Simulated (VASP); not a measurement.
InP (gw): single point with PBEsol

The system is InP (gw).

```xyz
2
Lattice="-0.0149 2.9249 2.9555 2.9249 -0.0149 2.9555 2.9100 2.9100 0.0000" Properties=species:S:1:pos:R:3 pbc="T T T"
In    0.0000    0.0000   -0.0051
P     1.4550    1.4550    1.4829
```

```yaml
Program: VASP 6.6.1
Task: single point
Functional: PBEsol
Potentials_or_basis: VASP PAW PBE potentials, release 64 (In_d, P)
Cutoff: 500 eV
k_mesh: 4 × 4 × 4
Occupations: gaussian, width 0.01 eV
Spin: no spin polarisation
Dipole_correction: no
Further_INCAR_settings: ALGO = Normal; EDIFF = 1e-06; NBANDS = 16
```

```yaml
Pressure: 0.5 GPa
Band_gap_on_the_k_mesh: 0.52 eV, direct
```

Forces on the atoms (eV/Å):
```
In   0.000  0.000  0.003
P    0.000  0.000 -0.003
```

Stress tensor (GPa, compression positive):
```
0.61 0.44 0.00
0.44 0.61 0.00
0.00 0.00 0.15
```

Levels at points of the mesh, in eV from the valence-band top:
```csv
k point,band 7,band 8,band 9,band 10,band 11,band 12
"(0.00, 0.00, 0.00)",-0.09,-0.07,0.00,0.52,3.87,3.94
"(0.50, 0.00, 0.00)",-5.87,-1.07,-0.96,1.35,4.64,4.72
"(0.50, 0.50, 0.00)",-5.92,-2.42,-2.31,1.58,2.16,8.95
"(0.00, 0.00, 0.50)",-5.84,-1.07,-1.04,1.27,4.60,4.65
"(0.50, 0.00, 0.50)",-5.85,-2.42,-2.42,1.54,2.06,9.03
```

It took 20 s on 1 thread of Intel Xeon 8259CL, with other jobs on the host, peak memory 0.17 GiB.

Caveat: the k points lie up to 0.47 Å⁻¹ apart; the PAW data sets were made with another functional, which shifts forces and pressure a little; spin-orbit coupling is left out, which moves the levels of the heavy elements. A hybrid or GW would open this gap; PBEsol tends to underestimate it.
